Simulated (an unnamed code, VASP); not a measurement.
SiRu in VASP and in the unnamed code

File INCAR:

```
PREC     = Accurate       # precision mode
ENCUT    = 500            # plane-wave cutoff, eV
EDIFF    = 1E-6           # SCF threshold, eV
ISMEAR   = -1             # smearing method
SIGMA    = 0.02           # smearing width, eV
LREAL    = F              # projectors in reciprocal space
LASPH    = T              # aspherical terms in the spheres
NELM     = 120            # most SCF steps
ALGO     = Normal         # electronic algorithm
ISIF     = 2              # what is computed and relaxed
LWAVE    = F              # write WAVECAR
LCHARG   = T              # write CHGCAR
GGA      = PS             # functional
LELF     = T              # ELF
LVHAR    = T            
NBANDS   = 16             # bands
GGA_COMPAT= F
```

File KPOINTS:

```
regular mesh
0
Gamma
  14 14 14
```

Contents of POSCAR:

```
SiRu
1.0
    2.9161240700      0.0000000000      0.0000000000
    0.0000000000      2.9161240700      0.0000000000
    0.0000000000      0.0000000000      2.9161240700
Ru Si
1 1
Direct
    0.0000000000      0.0000000000      0.0000000000
    0.5000000000      0.5000000000      0.5000000000
```

Input for the unnamed code:

```yaml
crystal:
  lattice:
    - [2.91612407, 0.0, 0.0]
    - [0.0, 2.91612407, 0.0]
    - [0.0, 0.0, 2.91612407]
  atoms:
    - { symbol: Ru, position: [0.0, 0.0, 0.0] }
    - { symbol: Si, position: [0.5, 0.5, 0.5] }
hamiltonian:
  xc: pbesol
kpoints:
  mp_grid: { grid: [14, 14, 14] }
scf:
  occupations: { method: fermi_dirac, width: 0.02 }
  convergence: { dr2_threshold: 1.0e-09 }
basis:
  ecutwfc: 600
output:
  eigenvalues: true
  forces: true
  stress: true
```

Alike in both runs: task single point; functional PBEsol; k mesh 14 × 14 × 14; occupations fermi-dirac, width 0.02 eV; no spin polarisation.

|  | VASP | unnamed code |
| --- | --- | --- |
| version | VASP 6.6.1 | unnamed code |
| potentials or method | VASP PAW PBE potentials, release 64 (Ru_pv, Si), cutoff 500 eV | scalar-relativistic, plane waves, PAW |
| valence electrons in the cell | 18 | 20 |

```csv
,VASP,unnamed code,unnamed code less VASP
gap on the k mesh at the Fermi level (eV),none,none,-
pressure (GPa),-1.7,-1.9,-0.23
```

VASP's potentials were made for PBE, not for PBEsol. A gap of «none» marks a metal or a gap that the smearing closes. The functional is the same, so the differences come from potentials, cutoffs and numerics. VASP's potentials hold 18 valence electrons a cell and the unnamed code's 20, so a difference there can come from the potentials and not from the codes. The unnamed code's warnings: stress scf threshold loose.

Cost of the runs:

- unnamed code: 1.6 s of wall time on 2 threads of an Intel Xeon 6975P-C (Granite Rapids), started by `dft run input.yaml --threads 2 --pin off --max-ram 4096MiB --backend cpu --events-out ev --progress --plain --runs-dir out`.

Each time is that of a single run on a host shared with other jobs, which can slow it. A run may also have computed things that aren't shown. The unnamed code was a development build.
